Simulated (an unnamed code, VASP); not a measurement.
One calculation of BaHfO3, two programs

Contents of INCAR:

```
  PREC = Accurate
  ENCUT = 520
  EDIFF = 1E-7
  ISMEAR = 0
  SIGMA = 0.01
  LREAL = False
  LASPH = True
  NELM = 60
  ALGO = Normal
  ISIF = 2
  LWAVE = False
  LCHARG = False
  GGA = PE
  NBANDS = 27
```

File KPOINTS:

```
regular mesh
0
Gamma
  6 6 6
```

Contents of POSCAR:

```
BaHfO3
1.0
    4.2060992464      0.0000000000      0.0000000000
    0.0000000000      4.2060992464      0.0000000000
    0.0000000000      0.0000000000      4.2060663987
Ba Hf O
1 1 3
Direct
    0.5000000000      0.5000000000      0.9979803874
    0.0000000000      0.0000000000      0.4979931191
    0.0000000000      0.5000000000      0.4980209704
    0.5000000000      0.0000000000      0.4980209704
    0.0000000000      0.0000000000      0.9980063425
```

Input for the unnamed code:

```yaml
crystal:
  lattice:
    - [4.2060992464, 0.0, 0.0]
    - [0.0, 4.2060992464, 0.0]
    - [0.0, 0.0, 4.2060663987]
  atoms:
    - { symbol: Ba, position: [0.5, 0.5, 0.9979803874] }
    - { symbol: Hf, position: [0.0, 0.0, 0.4979931191] }
    - { symbol: O, position: [0.0, 0.5, 0.4980209704] }
    - { symbol: O, position: [0.5, 0.0, 0.4980209704] }
    - { symbol: O, position: [0.0, 0.0, 0.9980063425] }
kpoints:
  mp_grid: { grid: [6, 6, 6] }
hamiltonian:
  xc: pbe
scf:
  occupations: { method: fixed }
  n_extra_bands: 5
output:
  forces: true
  stress: true
  eigenvalues: true
```

Alike in both runs: task single point; functional PBE; k mesh 6 × 6 × 6; no spin polarisation.

|  | VASP | unnamed code |
| --- | --- | --- |
| version | VASP 6.6.1 | unnamed code |
| potentials or method | VASP PAW PBE potentials, release 64 (Ba_sv, Hf_pv, O) | plane waves, PAW |
| plane-wave cutoff (eV) | 520 | 420 |
| occupations | gaussian, width 0.01 eV | fixed |
| valence electrons in the cell | 38 | 54 |

|  | VASP | unnamed code | unnamed code less VASP |
| --- | --- | --- | --- |
| gap on the k mesh at the Fermi level (eV) | 3.53 | 3.62 | +0.087 |
| pressure (GPa) | -0.6 | 0.0 | +0.57 |

VASP's potentials hold 38 valence electrons a cell and the unnamed code's 54, so a difference there can come from the potentials and not from the codes.

Neither program's run includes spin-orbit coupling.

How long it took:

|  | unnamed code | VASP |
| --- | --- | --- |
| wall time | 5.3 s | not given |
| run on | 2 threads | 1 core |
| processor | Arm Neoverse V1 | Intel Xeon 6975P-C (Granite Rapids) |
| launch command | `dft run input.yaml --threads 2 --pin off --max-ram 3686MiB --backend cpu --events-out ev --progress --plain --runs-dir out` | `mpirun -np 1 vasp_std > vasp.out` |

Each run was timed once on a host shared with other jobs, which can slow it. A run may also have computed things that aren't shown. The unnamed code was a development build.
